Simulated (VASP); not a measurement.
Wanted: the native input for a VASP 6.6.1 run.

```yaml
Task: single point
Functional: PBE
Potentials_or_basis: VASP PAW PBE potentials, release 64 (Te, W_sv, S)
Cutoff: 500 eV
k_mesh: 4 × 4 × 4
Occupations: gaussian, width 0.1 eV
Spin: no spin polarisation
Dipole_correction: no
Further_INCAR_settings: ALGO = Normal; EDIFF = 1e-06; NBANDS = 31
```

The structure of TeWS4 lies in POSCAR:

```
TeWS4
1.0
    0.0000000000      4.0717134800      4.0717134800
    4.0717134800      0.0000000000      4.0717134800
    4.0717134800      4.0717134800      0.0000000000
Te W S
1 1 4
Direct
    0.2500000000      0.2500000000      0.2500000000
    0.0000000000      0.0000000000      0.0000000000
    0.6253080000      0.6253080000      0.1240760000
    0.6253080000      0.6253080000      0.6253080000
    0.1240760000      0.6253080000      0.6253080000
    0.6253080000      0.1240760000      0.6253080000
```

The cell was generated, and may not be a known phase.

The input as run:

INCAR

```
PREC     = Accurate       # precision mode
ENCUT    = 500            # plane-wave cutoff, eV
EDIFF    = 1E-6           # SCF threshold, eV
ISMEAR   = 0              # smearing method
SIGMA    = 0.1            # smearing width, eV
LREAL    = False          # projectors in reciprocal space
LASPH    = True           # aspherical terms in the spheres
NELM     = 120            # most SCF steps
ALGO     = Normal         # electronic algorithm
ISIF     = 2              # what is computed and relaxed
LWAVE    = False          # write WAVECAR
LCHARG   = False          # write CHGCAR
GGA      = PE             # functional
NBANDS   = 31             # bands
GGA_COMPAT= False
```

KPOINTS

```
regular mesh
0
Gamma
  4 4 4
```

Potentials or basis: VASP PAW PBE potentials, release 64 (Te, W_sv, S).

The run is started by

```console
$ cat potpaw_PBE.64/Te/POTCAR potpaw_PBE.64/W_sv/POTCAR potpaw_PBE.64/S/POTCAR > POTCAR
$ mpirun -np 1 vasp_std > vasp.out
```

It gave:

```
Pressure               : -14.0 GPa
Largest force          : 0.276 eV/Å
Band gap on the k mesh : zero (bands 22 and 23 overlap by 0.48 eV)
```

Caveat: the cell stands under tension; spin-orbit coupling is left out, which moves the levels of the heavy elements.

It took 57 s on 1 thread of Intel(R) Xeon(R) Processor (Emerald Rapids), with other jobs on the host, peak memory 0.26 GiB.
